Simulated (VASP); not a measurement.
# GeCN2 (R-3m) in VASP: dielectric tensor with PBE

Aim: the dielectric tensor of GeCN2 with PBE.

Everything below comes from runs of VASP 6.6.1. Logs are shortened: lines on timing, memory, paths and dates and some standing lists are left out, and cuts for length are marked.

## 1. The cell of the first run

It takes space group R-3m (No. 166, trigonal). Conventional cell: a = 3.588 Å, b = 3.588 Å, c = 14.766 Å, α = 90.00°, β = 90.00°, γ = 120.00°. Within 3.3 Å of Ge (site symmetry -3m) lie 6 N at 2.40 Å and 6 C at 3.22 Å. Within 1.7 Å of N (site symmetry 3m) lie 1 C at 1.24 Å. C (site symmetry -3m) has 2 N at 1.24 Å within 1.7 Å.

## 2. Dielectric tensor, PBE

INCAR

```
SYSTEM = GeCN2
  PREC = Accurate
  ENCUT = 520
  EDIFF = 1E-8
  ISMEAR = 0
  SIGMA = 0.01
  LREAL = .False.
  LASPH = .True.
  NELM = 120
  ALGO = Normal
  ISIF = 2
  LWAVE = .False.
  LCHARG = .False.
  GGA = PE
  LEPSILON = .True.
  GGA_COMPAT = .False.
```

KPOINTS

```
regular mesh
0
Gamma
  9 9 9
  0 0 0
```

POSCAR

```
GeCN2
1.0
    1.7937903697      1.0356453528      4.9219572124
   -1.7937903697      1.0356453528      4.9219572124
    0.0000000000     -2.0712907056      4.9219572124
Ge N C
1 2 1
Direct
    0.0000000000      0.0000000000      0.0000000000
    0.5839044000      0.5839044000      0.5839044000
    0.4160956000      0.4160956000      0.4160956000
    0.5000000000      0.5000000000      0.5000000000
```

Potentials or basis: VASP PAW PBE potentials, release 64 (Ge_d, N, C).

Command:

```console
cat potpaw_PBE.64/Ge_d/POTCAR potpaw_PBE.64/N/POTCAR potpaw_PBE.64/C/POTCAR > POTCAR
mpirun -np 1 vasp_std > vasp.out
```

OUTCAR:

```text
SYSTEM = GeCN2
   PREC = Accurate
   ENCUT = 520
   EDIFF = 1E-8
   ISMEAR = 0
   LREAL = .False.
   LASPH = .True.
   NELM = 120
   ISIF = 2
   GGA = PE
   LEPSILON = .True.

 ion  position               nearest neighbor table
   1  0.000  0.000  0.000-
   2  0.584  0.584  0.584-   4 1.24
   3  0.416  0.416  0.416-   4 1.24
   4  0.500  0.500  0.500-   2 1.24   3 1.24

  LATTYP: Found a trigonal (rhomboedric) cell.
 ALAT       =     5.3400288377
 COS(alpha) =     0.7743235887

  Lattice vectors:

 A1 = (   1.7937903697,   1.0356453528,   4.9219572124)
 A2 = (  -1.7937903697,   1.0356453528,   4.9219572124)
 A3 = (   0.0000000000,  -2.0712907056,   4.9219572124)

Analysis of symmetry for initial positions (statically):
=====================================================================
 Subroutine PRICEL returns:
 Original cell was already a primitive cell.

 Routine SETGRP: Setting up the symmetry group for a
 trigonal (rhombohedral) supercell.

 Subroutine GETGRP returns: Found 12 space group operations
 (whereof 12 operations were pure point group operations)
 out of a pool of 12 trial point group operations.

The static configuration has the point symmetry D_3d.

Analysis of symmetry for dynamics (positions and initial velocities):
=====================================================================
 Subroutine PRICEL returns:
 Original cell was already a primitive cell.

 Routine SETGRP: Setting up the symmetry group for a
 trigonal (rhombohedral) supercell.

 Subroutine GETGRP returns: Found 12 space group operations
 (whereof 12 operations were pure point group operations)
 out of a pool of 12 trial point group operations.

The dynamic configuration has the point symmetry D_3d.

 Subroutine INISYM returns: Found 12 space group operations
 (whereof 12 operations are pure point group operations),
 and found     1 'primitive' translations

----------------------------------------------------------------------------------------

                                     Primitive cell

  volume of cell :      54.8620

  direct lattice vectors                    reciprocal lattice vectors
     1.793790370  1.035645353  4.921957212     0.278739371  0.160930251  0.067723737
    -1.793790370  1.035645353  4.921957212    -0.278739371  0.160930251  0.067723737
     0.000000000 -2.071290706  4.921957212     0.000000000 -0.321860502  0.067723737

  length of vectors
     5.340028838  5.340028838  5.340028838     0.328908327  0.328908327  0.328908327

  position of ions in fractional coordinates (direct lattice)
     0.000000000  0.000000000  0.000000000
     0.583904400  0.583904400  0.583904400
     0.416095600  0.416095600  0.416095600
     0.500000000  0.500000000  0.500000000

  ion indices of the primitive-cell ions
   primitive index   ion index
                 1           1
                 2           2
                 3           3
                 4           4

----------------------------------------------------------------------------------------

 KPOINTS: regular mesh

Automatic generation of k-mesh.
 Grid dimensions read from file:
 generate k-points for:    9    9    9

 Generating k-lattice:

  Cartesian coordinates                     Fractional coordinates (reciprocal lattice)
     0.030971041  0.017881139  0.007524860     0.111111111  0.000000000  0.000000000
    -0.030971041  0.017881139  0.007524860     0.000000000  0.111111111  0.000000000
     0.000000000 -0.035762278  0.007524860     0.000000000  0.000000000  0.111111111

  Length of vectors
     0.036545370  0.036545370  0.036545370

  Shift w.r.t. Gamma in fractional coordinates (k-lattice)
     0.000000000  0.000000000  0.000000000

 Subroutine IBZKPT returns following result:
 ===========================================

 Found     85 irreducible k-points:

 Following reciprocal coordinates:
            Coordinates               Weight
  0.000000  0.000000  0.000000      1.000000
  0.111111 -0.000000 -0.000000      6.000000
  0.222222 -0.000000 -0.000000      6.000000
  0.333333 -0.000000 -0.000000      6.000000
  0.444444 -0.000000 -0.000000      6.000000
  0.111111  0.111111 -0.000000      6.000000
[... 16 lines left out ...]
 -0.333333  0.333333  0.000000      6.000000
  0.444444  0.444444 -0.000000      6.000000
 [... further k-points ...]
   k-points           NKPTS =     85   k-points in BZ     NKDIM =     85   number of bands    NBANDS=     18
   number of dos      NEDOS =    301   number of ions     NIONS =      4
   total plane-waves  NPLWV =  64000
   dimension x,y,z NGX =    40 NGY =   40 NGZ =   40
   dimension x,y,z NGXF=    80 NGYF=   80 NGZF=   80
   ions per type =               1   2   1
   NGX,Y,Z   is equivalent  to a cutoff of  12.45, 12.45, 12.45 a.u.
   NGXF,Y,Z  is equivalent  to a cutoff of  24.91, 24.91, 24.91 a.u.
 SYSTEM =  GeCN2
   PREC   = accura    normal or accurate (medium, high low for compatibility)
   ISTART =      0    job   : 0-new  1-cont  2-samecut
   ICHARG =      2    charge: 1-file 2-atom 10-const
   ISPIN  =      1    spin polarized calculation?
   LNONCOLLINEAR =      F non collinear calculations
   LSORBIT =      F    spin-orbit coupling
   LASPH  =      T    aspherical Exc in radial PAW
   ENCUT  =  520.0 eV  38.22 Ry    6.18 a.u.   9.93  9.93  9.93*2*pi/ulx,y,z
   NELM   =    120;   NELMIN=  2; NELMDL= -5     # of ELM steps
   EDIFF  = 0.1E-07   stopping-criterion for ELM
   LREAL  =      F    real-space projection
   EDIFFG = 0.1E-06   stopping-criterion for IOM
   NSW    =      0    number of steps for IOM
   IBRION =     -1    ionic relax: 0-MD 1-quasi-New 2-CG
   NFREE  =      0    steps in history (QN), initial steepest desc. (CG)
   ISIF   =      2    stress and relaxation
   ISYM   =      2    0-nonsym 1-usesym 2-fastsym
   POTIM  = 0.5000    time-step for ionic-motion
   TEBEG  =    0.0;   TEEND  =   0.0 temperature during run
   PSTRESS=    0.0 pullay stress
   NELECT =      28.0000    total number of electrons
   NUPDOWN=      -1.0000    fix difference up-down
   EMIN   =  10.00;   EMAX   =-10.00  energy-range for DOS
   EFERMI =   0.00;   METHOD = LEGACY
   ISMEAR =     0;   SIGMA  =   0.01  broadening in eV -4-tet -1-fermi 0-gaus
   EFERMI_NEDOS =   21; number of points for ismear=-14 and -15
   IALGO  =     38    algorithm
   IMIX   =      4    mixing-type and parameters
     AMIX     =   0.40;   BMIX     =  1.00
     AMIX_MAG =   1.60;   BMIX_MAG =  1.00
  volume/ion in A,a.u.               =      13.72        92.56
  Fermi-wavevector in a.u.,A,eV,Ry     =   1.308289  2.472307 23.287992  1.711619
  Thomas-Fermi vector in A             =   2.438966
   LORBIT       =      0    0 simple, 1 ext, 2 COOP (PROOUT), +10 PAW based schemes
   GGA     = PE    functional components
   LHFCALC =     F    Hartree Fock is set to
   AEXX    =    0.0000 exact exchange contribution
   IVDW    =     0    specifies the selected vdW correction
   LEPSILON=     T    determine dielectric tensor
   LRPA    =     F    only Hartree local field effects (RPA)
 non-spin polarized calculation
 Gauss-broadening in eV      SIGMA  =   0.01
  energy-cutoff  :      520.00
  volume of cell :       54.86
 maximum number of plane-waves:      1503
   NGX = 19   NGY = 19   NGZ = 19

--------------------------------------- Ionic step        1  -------------------------------------------

 number of electron      28.0000006 magnetization

 E-fermi :   3.6075     XC(G=0):  -9.6732

 val. band max:        3.5231838745   @ k =  -0.4444  -0.4444   0.2222
 cond. band min:       4.6408639267   @ k =   0.4444   0.4444   0.4444
 fundamental gap:      1.1176800523
 Fermi energy:         3.6075131648

 k-point     1 :       0.0000    0.0000    0.0000
  band No.  band energies     occupation
      1     -21.2056      2.00000
      2     -21.2016      2.00000
      3     -21.2016      2.00000
      4     -21.1919      2.00000
      5     -21.1919      2.00000
      6     -15.7161      2.00000
[... 481 lines left out ...]
      5     -21.1853      2.00000
      6     -15.3207      2.00000
[... 10 lines left out ...]
     17       7.5306      0.00000
     18       9.8332      0.00000

 [... further k-points ...]

  FORCE on cell =-STRESS in cart. coord.  units (eV):
  Direction    XX          YY          ZZ          XY          YZ          ZX
  --------------------------------------------------------------------------------------
  -------------------------------------------------------------------------------------
  Total       -0.0027349     -0.0027349      0.1670018      0.0000000      0.0000000      0.0000000
  in kB       -0.0798693     -0.0798693      4.8770800      0.0000000      0.0000000      0.0000000
  external PRESSURE =       1.5724471 kB  Pullay stress =       0.0000000 kB

 VOLUME and BASIS-vectors are now :
 -----------------------------------------------------------------------------
  energy-cutoff  :      520.00
  volume of cell :       54.86
      direct lattice vectors                 reciprocal lattice vectors
     1.793790370  1.035645353  4.921957212     0.278739371  0.160930251  0.067723737
    -1.793790370  1.035645353  4.921957212    -0.278739371  0.160930251  0.067723737
     0.000000000 -2.071290706  4.921957212     0.000000000 -0.321860502  0.067723737

 POSITION                                       TOTAL-FORCE (eV/Angst)
 -----------------------------------------------------------------------------------
      0.00000      0.00000      0.00000         0.000000      0.000000     -0.000000
      0.00000      0.00000      8.62186         0.000000      0.000000      0.074168
      0.00000      0.00000      6.14401         0.000000     -0.000000     -0.074168
      0.00000      0.00000      7.38294         0.000000      0.000000      0.000000
 -----------------------------------------------------------------------------------
    total drift:                               -0.000000      0.000000     -0.000000

  FREE ENERGIE OF THE ION-ELECTRON SYSTEM (eV)
  ---------------------------------------------------
  free  energy   TOTEN  =       -29.1658404510 eV

  energy  without entropy=      -29.1658404510  energy(sigma->0) =      -29.16584045

 HEAD OF MICROSCOPIC STATIC DIELECTRIC TENSOR (INDEPENDENT PARTICLE, excluding Hartree and local field effects)
 ------------------------------------------------------
           6.468271     0.000000     0.000000
          -0.000000     6.468271    -0.000000
           0.000000    -0.000000    16.453307
 ------------------------------------------------------

 Free energy of the ion-electron system (eV)
  ---------------------------------------------------
  ---------------------------------------------------
  free energy    TOTEN  =        -0.82579889 eV

  energy without entropy =       -0.82579889

------------------------ aborting loop because EDIFF is reached ----------------------------------------

--------------------------------------- Ionic step        2  -------------------------------------------

------------------------ aborting loop because EDIFF is reached ----------------------------------------

--------------------------------------- Ionic step        3  -------------------------------------------

 Free energy of the ion-electron system (eV)
  ---------------------------------------------------
  ---------------------------------------------------
  free energy    TOTEN  =        -2.34751300 eV

  energy without entropy =       -2.34751300

------------------------ aborting loop because EDIFF is reached ----------------------------------------

 PIEZOELECTRIC TENSOR FIELD DIRECTION 3  (e Angst)
 -----------------------------------------------------------------------------
     0.00395  0.00000  0.00000           (  0.00001  0.00000  0.00000)
     0.00000  0.00395 -0.00000           (  0.00000  0.00001 -0.00000)
     0.00000 -0.00000  0.00036           (  0.00000 -0.00000  0.00001)

 PIEZOELECTRIC TENSOR FIELD DIRECTION 3  (C/m^2)
 -----------------------------------------------------------------------------
     0.00115  0.00000  0.00000
     0.00000  0.00115 -0.00000
     0.00000 -0.00000  0.00010

 MACROSCOPIC STATIC DIELECTRIC TENSOR (including local field effects in DFT)
 ------------------------------------------------------
           6.073770     0.000000     0.000000
           0.000000     6.073770     0.000000
           0.000000     0.000000    15.472384
 ------------------------------------------------------

 PIEZOELECTRIC TENSOR (including local field effects)  for field in x, y, z        (e  Angst)
          XX          YY          ZZ          XY          YZ          ZX
  --------------------------------------------------------------------------------
  x     0.00000     0.00000     0.00000     0.00000     0.00000     0.00000
  y     0.00000     0.00000     0.00000     0.00000     0.00000     0.00000
  z     0.00000     0.00000     0.00000     0.00000     0.00000     0.00000

 PIEZOELECTRIC TENSOR (including local field effects)  for field in x, y, z        (C/m^2)
          XX          YY          ZZ          XY          YZ          ZX
  --------------------------------------------------------------------------------
  x     0.00000     0.00000     0.00000     0.00000     0.00000     0.00000
  y     0.00000     0.00000     0.00000     0.00000     0.00000     0.00000
  z     0.00000     0.00000     0.00000     0.00000     0.00000     0.00000

 BORN EFFECTIVE CHARGES (including local field effects) (in |e|, cummulative output)
 ---------------------------------------------------------------------------------
 ion    1
    1     4.14645     0.00000     0.00000
    2     0.00000     4.14645    -0.00000
    3     0.00000    -0.00000     4.51127
 ion    2
    1    -1.54130     0.00000     0.00000
    2     0.00000    -1.54130     0.00000
    3     0.00000    -0.00000    -7.37445
 ion    3
    1    -1.54130     0.00000     0.00000
    2     0.00000    -1.54130     0.00000
    3     0.00000    -0.00000    -7.37445
 ion    4
    1    -1.06384     0.00000     0.00000
    2     0.00000    -1.06384     0.00000
    3     0.00000     0.00000    10.23762
```

It took 46 min on 1 thread of Oxide Virtual Turin-like, shared host; peak memory 0.65 GiB.

What came out:

* Band gap on the k mesh: 1.12 eV (least direct gap 1.96 eV)
* Electronic dielectric tensor (diagonal): 6.07, 6.07, 15.47
* Born charges (mean of the diagonal): Ge +4.27; N -3.49; C +2.70 e

Electronic dielectric tensor:
```
 6.07  0.00  0.00
 0.00  6.07  0.00
 0.00  0.00 15.47
```

Born effective charge tensors (e):
atom 1, Ge
```
4.15 0.00 0.00
0.00 4.15 0.00
0.00 0.00 4.51
```
atom 2, N
```
-1.54  0.00  0.00
 0.00 -1.54  0.00
 0.00  0.00 -7.37
```
atom 3, N
```
-1.54  0.00  0.00
 0.00 -1.54  0.00
 0.00  0.00 -7.37
```
atom 4, C
```
-1.06  0.00  0.00
 0.00 -1.06  0.00
 0.00  0.00 10.24
```

A k mesh can miss the band edges.
